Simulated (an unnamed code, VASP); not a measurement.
# Sc: VASP beside the unnamed code

```xyz
1
Lattice="0.0000 2.2364 2.2024 2.2364 0.0000 2.2024 2.2364 2.2364 0.0000" Properties=species:S:1:pos:R:3 pbc="T T T"
Sc    0.0000    0.0000    0.0000
```

Change from the starting cell: strain -0.015 along x and y, -0.030 along z, atoms carried along.

Alike in both runs: task single point; functional PBEsol; k mesh 18 × 18 × 18; occupations gaussian, width 0.15 eV; no spin polarisation.

|  | VASP | unnamed code |
| --- | --- | --- |
| version | VASP 6.6.1 | unnamed code |
| potentials or method | VASP PAW PBE potentials, release 64 (Sc_sv) | scalar-relativistic, plane waves, PAW |
| plane-wave cutoff (eV) | 520 | 420 |
| valence electrons in the cell | 11 | 11 |

|  | VASP | unnamed code | unnamed code less VASP |
| --- | --- | --- | --- |
| gap on the k mesh at the Fermi level (eV) | none | none | - |
| pressure (GPa) | 4.2 | 4.1 | -0.02 |
| traceless stress, the component that is largest in VASP (GPa) | 0.31 | 0.31 | -0.002 |

VASP's potentials were made for PBE, not for PBEsol. A gap of «none» marks a metal or a gap that the smearing closes.

Time and hardware:

|  | VASP | unnamed code |
| --- | --- | --- |
| wall time | not given | 5 s |
| run on | 1 core | 1 thread |
| processor | Intel Xeon 8259CL | Arm Neoverse V1 |
| launch command | `mpirun -np 1 vasp_std > vasp.out` | `dft run input.yaml --threads 1 --pin off --max-ram 2560MiB --backend cpu --events-out ev --progress --plain --runs-dir out` |

Each time is that of a single run on a shared host, so it is rough. A run may also have computed things that aren't shown. The unnamed code was a development build.
